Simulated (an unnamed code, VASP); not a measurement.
## CdI2: VASP beside the unnamed code

POSCAR

```
CdI2
1.0
    4.2045386411      0.0000000000      0.0000000000
   -2.1022693205      3.6412372744      0.0000000000
    0.0000000000      0.0000000000      6.9403280836
Cd I
1 2
Direct
    0.0000000000      0.0000000000      0.0000000000
    0.3333333333      0.6666666667      0.2504053020
    0.6666666667      0.3333333333      0.7495946980
```

File INCAR.step1:

```
PREC     = Accurate       # precision mode
ENCUT    = 550            # plane-wave cutoff, eV
ISMEAR   = 0              # smearing method
SIGMA    = 0.01           # smearing width, eV
LREAL    = False          # projectors in reciprocal space
LASPH    = True           # aspherical terms in the spheres
NELM     = 120            # most SCF steps
NBANDS   = 20             # bands
GGA      = PE             # functional
ALGO     = Normal         # electronic algorithm
EDIFF    = 1E-5           # SCF threshold, eV
LWAVE    = True           # write WAVECAR
LCHARG   = False          # write CHGCAR
GGA_COMPAT= False
```

Contents of INCAR.step2:

```
PREC     = Accurate       # precision mode
ENCUT    = 550            # plane-wave cutoff, eV
EDIFF    = 1E-6           # SCF threshold, eV
ISMEAR   = 0              # smearing method
SIGMA    = 0.01           # smearing width, eV
LREAL    = False          # projectors in reciprocal space
LASPH    = True           # aspherical terms in the spheres
NELM     = 120            # most SCF steps
ALGO     = Normal         # electronic algorithm
ISIF     = 2              # what is computed and relaxed
LWAVE    = False          # write WAVECAR
LCHARG   = False          # write CHGCAR
METAGGA  = R2SCAN         # meta-GGA
LMIXTAU  = True         
NBANDS   = 20             # bands
ISTART   = 1            
GGA_COMPAT= False
```

File KPOINTS:

```
regular mesh
0
Gamma
  12 12 4
```

Input for the unnamed code:

```yaml
crystal:
  lattice:
    - [4.2045386411, 0.0, 0.0]
    - [-2.1022693205, 3.6412372744, 0.0]
    - [0.0, 0.0, 6.9403280836]
  atoms:
    - { symbol: Cd, position: [0.0, 0.0, 0.0] }
    - { symbol: I, position: [0.3333333333, 0.6666666667, 0.250405302] }
    - { symbol: I, position: [0.6666666667, 0.3333333333, 0.749594698] }
kpoints:
  mp_grid: { grid: [12, 12, 4] }
  band_path:
    path:
      - [0.0, 0.0, 0.0]
      - [0.5, 0.0, 0.0]
      - [0.3333333333, 0.3333333333, 0.0]
      - [0.0, 0.0, 0.5]
      - [0.5, 0.0, 0.5]
      - [0.3333333333, 0.3333333333, 0.5]
      - [-0.098958, 0.098958, 0.25]
      - [0.0, 0.460938, 0.369792]
    npoints: 1
hamiltonian:
  xc: r2scan
scf:
  occupations: { method: fixed }
  n_extra_bands: 4
output:
  forces: true
  stress: true
  eigenvalues: true
```

Change from the starting cell: epitaxial_xy strain -1.0%.

Alike in both runs: task single point; functional r2SCAN; k mesh 12 × 12 × 4; no spin polarisation.

|  | VASP | unnamed code |
| --- | --- | --- |
| version | VASP 6.6.1 | unnamed code |
| potentials or method | VASP PAW PBE potentials, release 64 (Cd, I) | plane waves, PAW |
| plane-wave cutoff (eV) | 550 | 500 |
| occupations | gaussian, width 0.01 eV | fixed |
| valence electrons in the cell | 26 | 54 |

The unnamed code gave:

```
gap on the k mesh at the Fermi level (eV)                     : 2.75
pressure (GPa)                                                : 1.3
traceless stress, the component that is largest in VASP (GPa) : -0.39
rms of the force components (eV/Å)                            : 0.002
```

Which values does VASP return?

gap on the k mesh at the Fermi level (eV): 2.74; pressure (GPa): 1.4; traceless stress, the component that is largest in VASP (GPa): -0.40; rms of the force components (eV/Å): 0.010.

VASP's potentials were made for PBE, not for r2SCAN. Atom by atom the forces differ by 0.012 eV/Å (rms over components). VASP's potentials hold 26 valence electrons a cell and the unnamed code's 54, so a difference there can come from the potentials and not from the codes.

Spin-orbit coupling is off throughout.

Time and hardware:

- unnamed code: 11 s of wall time on 4 threads of an Arm Neoverse V1, started by `dft run input.yaml --threads 4 --pin off --max-ram 4608MiB --backend cpu --events-out ev --progress --plain --runs-dir out`.

Each time is that of a single run on a shared host, so it is rough. A time includes anything else that the run computed. The unnamed code was a development build.
